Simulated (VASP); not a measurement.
Be2CdSe3:

```
CELL_PARAMETERS angstrom
4.27753 0.00000 0.00000
-2.13876 3.70445 0.00000
0.00000 0.00000 8.85008
ATOMIC_POSITIONS crystal
Be 0.33333 0.66667 0.15941
Be 0.66667 0.33333 0.84059
Cd 0.00000 0.00000 0.00000
Se 0.00000 0.00000 0.25419
Se 0.00000 0.00000 0.74581
Se 0.00000 0.00000 0.50000
```

The cell was generated, and may not be a known phase.

| Item | Value |
| --- | --- |
| Program | VASP 6.6.1 |
| Task | relaxation of cell and atoms |
| Functional | PBE |
| Potentials or basis | VASP PAW PBE potentials, release 64 (Be, Cd, Se) |
| Cutoff | 600 eV |
| k mesh | 3 × 3 × 2 |
| Occupations | gaussian, width 0.15 eV |
| Spin | no spin polarisation |

At the start: pressure 13.7 GPa; volume 23.37 Å³/atom.

Q: How do energy, volume and symmetry change on relaxing?

A: Over 21 steps the energy falls by 1017.5 meV/atom and the volume is 21.40 Å³/atom (-8.5 %); space group P-3m1 (No. 164, to 0.1 Å) before and after.

Step by step:
```
step  energy change (eV)  largest force (eV/Å)  pressure (GPa)  volume (Å³)
   1              0.0000                0.2117           13.66       140.24
   2             -3.3396                1.4642           -9.65       175.70
   3             -3.8795                0.6450           -6.84       160.81
   4             -3.8878                0.7134           -7.42       162.28
   5             -3.8865                0.6790           -7.14       161.54
   6             -5.1574                0.8525           -5.27       140.02
   7             -5.7023                0.8631           -0.98       125.02
   8             -4.2757                0.6935           21.78        97.26
   9             -5.7603                0.8393            0.76       121.17
  10             -5.7717                0.8114            2.27       118.24
  11             -5.9226                0.6587            1.77       119.62
  12             -5.9376                0.5929            1.74       120.04
  13             -6.0282                0.4189            0.06       124.86
  14             -6.0430                0.3243           -0.83       127.89
  15             -6.0611                0.1801            0.06       126.71
  16             -6.0620                0.2379            0.32       126.39
  17             -6.0724                0.1908            0.18       126.90
  18             -6.0770                0.1383            0.05       127.51
  19             -6.0877                0.1167           -0.27       128.15
  20             -6.0979                0.0678           -0.79       129.42
  21             -6.1047                0.0636           -0.36       128.38
```

Final structure:
```
Be Cd Se
1.0
     3.56590    0.00000    0.00000
    -1.78295    3.08816    0.00000
     0.00000    0.00000   11.65845
Be Cd Se
2 1 3
Direct
  0.33333 0.66667 0.19311
  0.66667 0.33333 0.80689
  0.00000 0.00000 0.00000
  0.00000 0.00000 0.25324
  0.00000 0.00000 0.74676
  0.00000 0.00000 0.50000
```

Caveat: the k points lie up to 0.68 Å⁻¹ apart in the final cell, too coarse for converged energies and pressures of a metal; a cell axis changed by over 15 % at a fixed basis, so the end point is rough; the relaxation stopped at a loose force limit of 0.08 eV/Å, so its end isn't a converged minimum.

Time and hardware: the PBE cell relaxation behind this (6 atoms in its input) took 9.9 min on one MPI rank of Intel Xeon 8481C. Launch command: `mpirun -np 1 vasp_std > vasp.out`. The host was shared with other jobs, which can slow a run.
